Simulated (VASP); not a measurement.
# CsSnI3 (Pm-3m) in VASP: notebook

The runs below take CsSnI3 through single point, with r2SCAN, HSE06.

Everything below comes from runs of VASP 6.6.1. Logs are shortened: lines on timing, memory, paths and dates and some standing lists are left out, and cuts for length are marked.

### Step 1. The cell of the first run

Symmetry: Pm-3m, No. 221, cubic system. The conventional cell has a = 6.157 Å, b = 6.157 Å, c = 6.157 Å, α = 90.00°, β = 90.00°, γ = 90.00°. Cs (site symmetry m-3m) has 12 I at 4.35 Å and 8 Sn at 5.33 Å within 5.7 Å. Sn (site symmetry m-3m) has 6 I at 3.08 Å within 4.1 Å. I (site symmetry 4/mmm) has 2 Sn at 3.08 Å within 4.1 Å.

### Step 2. Single point, r2SCAN

Input file POSCAR:

```
CsSnI3
1.0
   12.3144620000      0.0000000000      0.0000000000
    0.0000000000     12.3144620000      0.0000000000
    0.0000000000      0.0000000000     12.3144620000
Cs Sn I
8 8 24
Direct
    0.0000000000      0.0000000000      0.0000000000
    0.0000000000      0.0000000000      0.5000000000
    0.0000000000      0.5000000000      0.0000000000
    0.0000000000      0.5000000000      0.5000000000
    0.5000000000      0.0000000000      0.0000000000
    0.5000000000      0.0000000000      0.5000000000
    0.5000000000      0.5000000000      0.0000000000
    0.5000000000      0.5000000000      0.5000000000
    0.2500000000      0.2500000000      0.2500000000
    0.2500000000      0.2500000000      0.7500000000
    0.2500000000      0.7500000000      0.2500000000
    0.2500000000      0.7500000000      0.7500000000
    0.7500000000      0.2500000000      0.2500000000
    0.7500000000      0.2500000000      0.7500000000
    0.7500000000      0.7500000000      0.2500000000
    0.7500000000      0.7500000000      0.7500000000
    0.2500000000      0.2500000000      0.0000000000
    0.2500000000      0.2500000000      0.5000000000
    0.2500000000      0.7500000000      0.0000000000
    0.2500000000      0.7500000000      0.5000000000
    0.7500000000      0.2500000000      0.0000000000
    0.7500000000      0.2500000000      0.5000000000
    0.7500000000      0.7500000000      0.0000000000
    0.7500000000      0.7500000000      0.5000000000
    0.0000000000      0.2500000000      0.2500000000
    0.0000000000      0.2500000000      0.7500000000
    0.0000000000      0.7500000000      0.2500000000
    0.0000000000      0.7500000000      0.7500000000
    0.5000000000      0.2500000000      0.2500000000
    0.5000000000      0.2500000000      0.7500000000
    0.5000000000      0.7500000000      0.2500000000
    0.5000000000      0.7500000000      0.7500000000
    0.2500000000      0.0000000000      0.2500000000
    0.2500000000      0.0000000000      0.7500000000
    0.2500000000      0.5000000000      0.2500000000
    0.2500000000      0.5000000000      0.7500000000
    0.7500000000      0.0000000000      0.2500000000
    0.7500000000      0.0000000000      0.7500000000
    0.7500000000      0.5000000000      0.2500000000
    0.7500000000      0.5000000000      0.7500000000
```

Input file INCAR.step1:

```
SYSTEM = CsSnI3
PREC     = Accurate       ! precision mode
ENCUT    = 550            ! plane-wave cutoff, eV
ISMEAR   = -1             ! smearing method
SIGMA    = 0.05           ! smearing width, eV
LREAL    = Auto         
LASPH    = .TRUE.         ! aspherical terms in the spheres
NELM     = 120            ! most SCF steps
ISYM     = -1           
NBANDS   = 202            ! bands
GGA      = PE             ! functional
ALGO     = Normal         ! electronic algorithm
EDIFF    = 1E-5           ! SCF threshold, eV
LWAVE    = .TRUE.         ! write WAVECAR
LCHARG   = .FALSE.        ! write CHGCAR
GGA_COMPAT= .FALSE.      
KPAR     = 1
```

Input file INCAR.step2:

```
SYSTEM = CsSnI3
PREC     = Accurate       ! precision mode
ENCUT    = 550            ! plane-wave cutoff, eV
EDIFF    = 1E-6           ! SCF threshold, eV
ISMEAR   = -1             ! smearing method
SIGMA    = 0.05           ! smearing width, eV
LREAL    = Auto         
LASPH    = .TRUE.         ! aspherical terms in the spheres
NELM     = 120            ! most SCF steps
ALGO     = Normal         ! electronic algorithm
ISIF     = 2              ! what is computed and relaxed
LWAVE    = .FALSE.        ! write WAVECAR
LCHARG   = .FALSE.        ! write CHGCAR
METAGGA  = R2SCAN         ! meta-GGA
LMIXTAU  = .TRUE.       
ISYM     = -1           
NBANDS   = 202            ! bands
ISTART   = 1            
GGA_COMPAT= .FALSE.      
KPAR     = 1
```

Input file KPOINTS:

```
explicit points
1
Reciprocal
  0.25000000   0.25000000   0.25000000 1
```

Potentials or basis: VASP PAW PBE potentials, release 64 (Cs_sv, Sn_d, I).

On the command line:

```console
> cat potpaw_PBE.64/Cs_sv/POTCAR potpaw_PBE.64/Sn_d/POTCAR potpaw_PBE.64/I/POTCAR > POTCAR
> cp INCAR.step1 INCAR
> mpirun -np 4 vasp_std > vasp.out
> cp INCAR.step2 INCAR
> mpirun -np 4 vasp_std > vasp.out
```

OUTCAR:

```text
SYSTEM = CsSnI3
   PREC = Accurate
   ENCUT = 550
   EDIFF = 1E-6
   ISMEAR = -1
   LREAL = Auto
   LASPH = .TRUE.
   NELM = 120
   ISIF = 2
   METAGGA = R2SCAN
   ISYM = -1
   ISTART = 1

 ion  position               nearest neighbor table
   1  0.000  0.000  0.000-
   2  0.000  0.000  0.500-
   3  0.000  0.500  0.000-
   4  0.000  0.500  0.500-
   5  0.500  0.000  0.000-
   6  0.500  0.000  0.500-
   7  0.500  0.500  0.000-
   8  0.500  0.500  0.500-
   9  0.250  0.250  0.250-  17 3.08  18 3.08  25 3.08  29 3.08  33 3.08  35 3.08
  10  0.250  0.250  0.750-  17 3.08  18 3.08  26 3.08  30 3.08  34 3.08  36 3.08
  11  0.250  0.750  0.250-  19 3.08  20 3.08  27 3.08  31 3.08  33 3.08  35 3.08
  12  0.250  0.750  0.750-  19 3.08  20 3.08  28 3.08  32 3.08  34 3.08  36 3.08
  13  0.750  0.250  0.250-  21 3.08  22 3.08  25 3.08  29 3.08  37 3.08  39 3.08
  14  0.750  0.250  0.750-  21 3.08  22 3.08  26 3.08  30 3.08  38 3.08  40 3.08
  15  0.750  0.750  0.250-  23 3.08  24 3.08  27 3.08  31 3.08  37 3.08  39 3.08
  16  0.750  0.750  0.750-  23 3.08  24 3.08  28 3.08  32 3.08  38 3.08  40 3.08
  17  0.250  0.250  0.000-   9 3.08  10 3.08
[... 21 lines left out ...]
  39  0.750  0.500  0.250-  13 3.08  15 3.08
  40  0.750  0.500  0.750-  14 3.08  16 3.08

IMPORTANT INFORMATION: All symmetrisations will be switched off!
NOSYMM: (Re-)initialisation of all symmetry stuff for point group C_1.

----------------------------------------------------------------------------------------

                                     Primitive cell

  volume of cell :    1867.4386

  direct lattice vectors                    reciprocal lattice vectors
    12.314462000  0.000000000  0.000000000     0.081205334  0.000000000  0.000000000
     0.000000000 12.314462000  0.000000000     0.000000000  0.081205334  0.000000000
     0.000000000  0.000000000 12.314462000     0.000000000  0.000000000  0.081205334

  length of vectors
    12.314462000 12.314462000 12.314462000     0.081205334  0.081205334  0.081205334

  position of ions in fractional coordinates (direct lattice)
     0.000000000  0.000000000  0.000000000
     0.000000000  0.000000000  0.500000000
     0.000000000  0.500000000  0.000000000
     0.000000000  0.500000000  0.500000000
     0.500000000  0.000000000  0.000000000
     0.500000000  0.000000000  0.500000000
[... 32 lines left out ...]
     0.750000000  0.500000000  0.250000000
     0.750000000  0.500000000  0.750000000

  ion indices of the primitive-cell ions
   primitive index   ion index
[... 73 lines left out ...]
   NSW    =      0    number of steps for IOM
   IBRION =     -1    ionic relax: 0-MD 1-quasi-New 2-CG
   NFREE  =      0    steps in history (QN), initial steepest desc. (CG)
   ISIF   =      2    stress and relaxation
   ISYM   =     -1    0-nonsym 1-usesym 2-fastsym
   POTIM  = 0.5000    time-step for ionic-motion
   TEBEG  =    0.0;   TEEND  =   0.0 temperature during run
   PSTRESS=    0.0 pullay stress
   NELECT =     352.0000    total number of electrons
   NUPDOWN=      -1.0000    fix difference up-down
   EMIN   =  10.00;   EMAX   =-10.00  energy-range for DOS
   EFERMI =   0.00;   METHOD = LEGACY
   ISMEAR =    -1;   SIGMA  =   0.05  broadening in eV -4-tet -1-fermi 0-gaus
   EFERMI_NEDOS =   21; number of points for ismear=-14 and -15
   IALGO  =     38    algorithm
   IMIX   =      4    mixing-type and parameters
     AMIX     =   0.40;   BMIX     =  1.00
     AMIX_MAG =   1.60;   BMIX_MAG =  1.00
  volume/ion in A,a.u.               =      46.69       315.05
  Fermi-wavevector in a.u.,A,eV,Ry     =   0.938657  1.773805 11.987781  0.881077
  Thomas-Fermi vector in A             =   2.065891
   LORBIT       =      0    0 simple, 1 ext, 2 COOP (PROOUT), +10 PAW based schemes
   METAGGA = R2SCAN    functional components
   LHFCALC =     F    Hartree Fock is set to
   AEXX    =    0.0000 exact exchange contribution
   IVDW    =     0    specifies the selected vdW correction
   LEPSILON=     F    determine dielectric tensor
   LRPA    =     F    only Hartree local field effects (RPA)
 non-spin polarized calculation
  energy-cutoff  :      550.00
  volume of cell :     1867.44
 maximum number of plane-waves:     54681
 NGX is ok and might be reduce to    96

 number of electron     352.0000000 magnetization

 Free energy of the ion-electron system (eV)
  ---------------------------------------------------
  ext. energy  EPLUGINS =         0.00000000
  ---------------------------------------------------
  free energy    TOTEN  =     -1030.12927615 eV

  energy without entropy =    -1030.12927615  energy(sigma->0) =    -1030.12927615

 E-fermi :   3.0581     XC(G=0):  -8.0135

 val. band max:        1.8909811475   @ k =   0.2500   0.2500   0.2500
 cond. band min:       4.2607155449   @ k =   0.2500   0.2500   0.2500
 fundamental gap:      2.3697343974
 Fermi energy:         3.0581455619

 k-point     1 :       0.2500    0.2500    0.2500
  band No.  band energies     occupation
      1     -20.0944      2.00000
      2     -20.0940      2.00000
      3     -20.0940      2.00000
      4     -20.0940      2.00000
      5     -20.0937      2.00000
      6     -20.0937      2.00000
[... 180 lines left out ...]
    187       4.8134      0.00000
    188       4.8134      0.00000
 [bands above 188 left out]

------------------------ aborting loop because EDIFF is reached ----------------------------------------

  FORCE on cell =-STRESS in cart. coord.  units (eV):
  Direction    XX          YY          ZZ          XY          YZ          ZX
  --------------------------------------------------------------------------------------
  -------------------------------------------------------------------------------------
  Total        4.3428290      4.3428332      4.3428215     -0.5398316     -0.5398351     -0.5398268
  in kB        3.7259497      3.7259533      3.7259432     -0.4631509     -0.4631540     -0.4631468
  external PRESSURE =       3.7259487 kB  Pullay stress =       0.0000000 kB

 VOLUME and BASIS-vectors are now :
 -----------------------------------------------------------------------------
  energy-cutoff  :      550.00
  volume of cell :     1867.44
      direct lattice vectors                 reciprocal lattice vectors
    12.314462000  0.000000000  0.000000000     0.081205334  0.000000000  0.000000000
     0.000000000 12.314462000  0.000000000     0.000000000  0.081205334  0.000000000
     0.000000000  0.000000000 12.314462000     0.000000000  0.000000000  0.081205334

 POSITION                                       TOTAL-FORCE (eV/Angst)
 -----------------------------------------------------------------------------------
      0.00000      0.00000      0.00000         0.000000     -0.000001     -0.000001
      0.00000      0.00000      6.15723         0.000001      0.000000      0.000001
      0.00000      6.15723      0.00000         0.000000     -0.000000      0.000001
      0.00000      6.15723      6.15723        -0.000001     -0.000001     -0.000000
      6.15723      0.00000      0.00000        -0.000000      0.000001     -0.000001
      6.15723      0.00000      6.15723        -0.000002      0.000001      0.000002
[... 32 lines left out ...]
      9.23585      6.15723      3.07862         0.000001      0.000001     -0.000000
      9.23585      6.15723      9.23585         0.000001     -0.000002     -0.000000
 -----------------------------------------------------------------------------------
    total drift:                                0.000003     -0.000000     -0.000003

  FREE ENERGIE OF THE ION-ELECTRON SYSTEM (eV)
  ---------------------------------------------------
  free  energy   TOTEN  =     -1030.1292761516 eV

  energy  without entropy=    -1030.1292761513  energy(sigma->0) =    -1030.12927615
```

Run time: 16 min. Hardware: 4 MPI ranks of Intel Xeon Platinum 8488C (Sapphire Rapids), shared host; peak memory 0.71 GiB.

What came out:

```yaml
Free_energy: -1030.1293 eV
Pressure: 0.4 GPa
Band_gap_on_the_k_mesh: 2.37 eV
```

Levels at points of the mesh, in eV from the valence-band top:
```tsv
k point	band 172	band 173	band 174	band 175	band 176	band 177	band 178	band 179	band 180	band 181
(0.25, 0.25, 0.25)	-0.86	-0.34	-0.34	-0.34	0.00	2.37	2.37	2.62	2.62	2.62
```

Caveat: the PAW data sets were made with another functional, which shifts forces and pressure a little; spin-orbit coupling is left out, which moves the levels of the heavy elements; a shifted mesh leaves out Γ, where band edges can lie.

### Step 3. Single point, HSE06

POSCAR is that of step 2.

Input file INCAR.step1:

```
PREC = Accurate
ENCUT = 400
EDIFF = 1E-5
ISMEAR = -1
SIGMA = 0.05
LREAL = Auto
LASPH = True
NELM = 120
ALGO = Normal
ISIF = 2
LWAVE = True
NBANDS = 202
GGA = PE
ISYM = -1
GGA_COMPAT = False
KPAR = 1
```

Input file INCAR.step2:

```
PREC = Accurate
ENCUT = 400
EDIFF = 1E-6
ISMEAR = -1
SIGMA = 0.05
LREAL = Auto
LASPH = True
NELM = 120
ALGO = Normal
ISIF = 2
LWAVE = False
LCHARG = True
GGA = PE
LHFCALC = True
HFSCREEN = 0.2079
PRECFOCK = Fast
LELF = True
LVHAR = True
NBANDS = 202
ISTART = 1
ISYM = -1
GGA_COMPAT = False
KPAR = 1
```

KPOINTS is that of step 2.

Potentials or basis: VASP PAW PBE potentials, release 64 (Cs_sv, Sn_d, I).

On the command line:

```console
> cat potpaw_PBE.64/Cs_sv/POTCAR potpaw_PBE.64/Sn_d/POTCAR potpaw_PBE.64/I/POTCAR > POTCAR
> cp INCAR.step1 INCAR
> mpirun -np 4 vasp_std > vasp.out
> cp INCAR.step2 INCAR
> mpirun -np 4 vasp_std > vasp.out
```

OUTCAR:

```text
PREC = Accurate
   ENCUT = 400
   EDIFF = 1E-6
   ISMEAR = -1
   LREAL = Auto
   LASPH = True
   NELM = 120
   ISIF = 2
   GGA = PE
   LHFCALC = True
   HFSCREEN = 0.2079
   PRECFOCK = Fast
   ISTART = 1
   ISYM = -1

 ion  position               nearest neighbor table
   1  0.000  0.000  0.000-
   2  0.000  0.000  0.500-
   3  0.000  0.500  0.000-
   4  0.000  0.500  0.500-
   5  0.500  0.000  0.000-
   6  0.500  0.000  0.500-
   7  0.500  0.500  0.000-
   8  0.500  0.500  0.500-
   9  0.250  0.250  0.250-  17 3.08  18 3.08  25 3.08  29 3.08  33 3.08  35 3.08
  10  0.250  0.250  0.750-  17 3.08  18 3.08  26 3.08  30 3.08  34 3.08  36 3.08
  11  0.250  0.750  0.250-  19 3.08  20 3.08  27 3.08  31 3.08  33 3.08  35 3.08
  12  0.250  0.750  0.750-  19 3.08  20 3.08  28 3.08  32 3.08  34 3.08  36 3.08
  13  0.750  0.250  0.250-  21 3.08  22 3.08  25 3.08  29 3.08  37 3.08  39 3.08
  14  0.750  0.250  0.750-  21 3.08  22 3.08  26 3.08  30 3.08  38 3.08  40 3.08
  15  0.750  0.750  0.250-  23 3.08  24 3.08  27 3.08  31 3.08  37 3.08  39 3.08
  16  0.750  0.750  0.750-  23 3.08  24 3.08  28 3.08  32 3.08  38 3.08  40 3.08
  17  0.250  0.250  0.000-   9 3.08  10 3.08
[... 21 lines left out ...]
  39  0.750  0.500  0.250-  13 3.08  15 3.08
  40  0.750  0.500  0.750-  14 3.08  16 3.08

IMPORTANT INFORMATION: All symmetrisations will be switched off!
NOSYMM: (Re-)initialisation of all symmetry stuff for point group C_1.

----------------------------------------------------------------------------------------

                                     Primitive cell

  volume of cell :    1867.4386

  direct lattice vectors                    reciprocal lattice vectors
    12.314462000  0.000000000  0.000000000     0.081205334  0.000000000  0.000000000
     0.000000000 12.314462000  0.000000000     0.000000000  0.081205334  0.000000000
[... 147 lines left out ...]
   ENCUT4O =  -1.0   cutoff for four orbital integrals eV
   NKREDX  =     1    reduce k-point grid by
   NKREDY  =     1    reduce k-point grid by
   NKREDZ  =     1    reduce k-point grid by
   AEXX    =    0.2500 exact exchange contribution
   HFSCREEN=    0.2079 screening length (either q_TF or 0.3 A-1)
   HFSCREENC=   0.2079 screening length for correlation (either q_TF or 0.3 A-1)
   ENCUTFOCK=  -1.0 apply spherical cutoff to Coloumb kernel
   IVDW    =     0    specifies the selected vdW correction
   LEPSILON=     F    determine dielectric tensor
   LRPA    =     F    only Hartree local field effects (RPA)
 non-spin polarized calculation
  energy-cutoff  :      400.00
  volume of cell :     1867.44
 maximum number of plane-waves:     33935
 NGX is ok and might be reduce to    80

 number of electron     352.0000274 magnetization

 Free energy of the ion-electron system (eV)
  ---------------------------------------------------
  ext. energy  EPLUGINS =         0.00000000
  ---------------------------------------------------
  free energy    TOTEN  =      -134.25971007 eV

  energy without entropy =     -134.25971007  energy(sigma->0) =     -134.25971007

 E-fermi :   2.8061     XC(G=0):  -6.4076

 val. band max:        1.6097675623   @ k =   0.2500   0.2500   0.2500
 cond. band min:       4.4054599500   @ k =   0.2500   0.2500   0.2500
 fundamental gap:      2.7956923877
 Fermi energy:         2.8061261444

 k-point     1 :       0.2500    0.2500    0.2500
  band No.  band energies     occupation
      1     -21.4961      2.00000
      2     -21.4961      2.00000
      3     -21.4961      2.00000
      4     -21.4961      2.00000
      5     -21.4961      2.00000
      6     -21.4958      2.00000
[... 180 lines left out ...]
    187       5.0112      0.00000
    188       5.0112      0.00000
 [bands above 188 left out]

------------------------ aborting loop because EDIFF is reached ----------------------------------------

  FORCE on cell =-STRESS in cart. coord.  units (eV):
  Direction    XX          YY          ZZ          XY          YZ          ZX
  --------------------------------------------------------------------------------------
  -------------------------------------------------------------------------------------
  Total        5.0613440      5.0613560      5.0613134     -0.5064612     -0.5064603     -0.5064596
  in kB        4.3424028      4.3424132      4.3423765     -0.4345207     -0.4345199     -0.4345192
  external PRESSURE =       4.3423975 kB  Pullay stress =       0.0000000 kB

 VOLUME and BASIS-vectors are now :
 -----------------------------------------------------------------------------
  energy-cutoff  :      400.00
  volume of cell :     1867.44
      direct lattice vectors                 reciprocal lattice vectors
    12.314462000  0.000000000  0.000000000     0.081205334  0.000000000  0.000000000
     0.000000000 12.314462000  0.000000000     0.000000000  0.081205334  0.000000000
     0.000000000  0.000000000 12.314462000     0.000000000  0.000000000  0.081205334

 POSITION                                       TOTAL-FORCE (eV/Angst)
 -----------------------------------------------------------------------------------
      0.00000      0.00000      0.00000         0.000000      0.000000     -0.000000
      0.00000      0.00000      6.15723         0.000000      0.000000     -0.000001
      0.00000      6.15723      0.00000         0.000003     -0.000004      0.000004
      0.00000      6.15723      6.15723         0.000001     -0.000001     -0.000001
      6.15723      0.00000      0.00000        -0.000002      0.000003      0.000004
      6.15723      0.00000      6.15723        -0.000000     -0.000001     -0.000001
[... 32 lines left out ...]
      9.23585      6.15723      3.07862        -0.000001     -0.000002      0.000002
      9.23585      6.15723      9.23585        -0.000002     -0.000001     -0.000003
 -----------------------------------------------------------------------------------
    total drift:                               -0.000009      0.000003      0.000013

  FREE ENERGIE OF THE ION-ELECTRON SYSTEM (eV)
  ---------------------------------------------------
  free  energy   TOTEN  =      -134.2597100694 eV

  energy  without entropy=     -134.2597100693  energy(sigma->0) =     -134.25971007
```

OUTCAR.step1:

```text
PREC = Accurate
   ENCUT = 400
   EDIFF = 1E-5
   ISMEAR = -1
   LREAL = Auto
[... 451 lines left out ...]
      6.15723      0.00000      0.00000        -0.000030     -0.000007     -0.000006
      6.15723      0.00000      6.15723        -0.000003     -0.000005     -0.000017
[... 32 lines left out ...]
      9.23585      6.15723      3.07862         0.000013      0.000011     -0.000014
      9.23585      6.15723      9.23585         0.000011      0.000009      0.000007
 -----------------------------------------------------------------------------------
    total drift:                               -0.000116     -0.000030      0.000069

  FREE ENERGIE OF THE ION-ELECTRON SYSTEM (eV)
  ---------------------------------------------------
  free  energy   TOTEN  =      -112.5259651188 eV

  energy  without entropy=     -112.5259651173  energy(sigma->0) =     -112.52596512
```

Run time: 16 min. Hardware: 4 MPI ranks of Intel Xeon Platinum 8488C (Sapphire Rapids), shared host; peak memory 0.88 GiB.

Results:

* Free energy: -134.2597 eV
* Pressure: 0.4 GPa
* Band gap on the k mesh: 2.80 eV

Caveat: the PAW data sets were made with another functional, which shifts forces and pressure a little; spin-orbit coupling is left out, which moves the levels of the heavy elements; a shifted mesh leaves out Γ, where band edges can lie. A k mesh can miss the band edges.
